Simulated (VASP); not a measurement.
A run of VASP 6.6.1:

File INCAR:

```
SYSTEM = Y
PREC = Accurate
ENCUT = 520
EDIFF = 1E-7
ISMEAR = 1
SIGMA = 1.0
LREAL = .FALSE.
LASPH = .TRUE.
NELM = 100
ALGO = Normal
ISIF = 2
LWAVE = .FALSE.
LCHARG = .FALSE.
GGA = CA
NBANDS = 18
```

File KPOINTS:

```
Automatic mesh
0
G
  10 10 6
  0 0 0
```

File POSCAR:

```
Y
1.0
    3.5392700426      0.0000000000      0.0000000000
   -1.7696350213      3.0650977678      0.0000000000
    0.0000000000      0.0000000000      5.5248319794
Y
2
Direct
    0.3333333333      0.6666666667      0.2500000000
    0.6666666667      0.3333333333      0.7500000000
```

Potentials or basis: VASP PAW LDA potentials, release 64 (Y_sv).

Command:

```sh
$ cat potpaw_LDA.64/Y_sv/POTCAR > POTCAR
$ mpirun -np 1 vasp_std > vasp.out
```

Hardware: 1 thread of Intel Xeon 8481C, on a shared host.

Q: How long does it take, and how much memory?

A: It took 39 s on 1 thread of Intel Xeon 8481C (shared host), peak memory 0.2 GiB. Counts: scf iterations 14, k points 56.
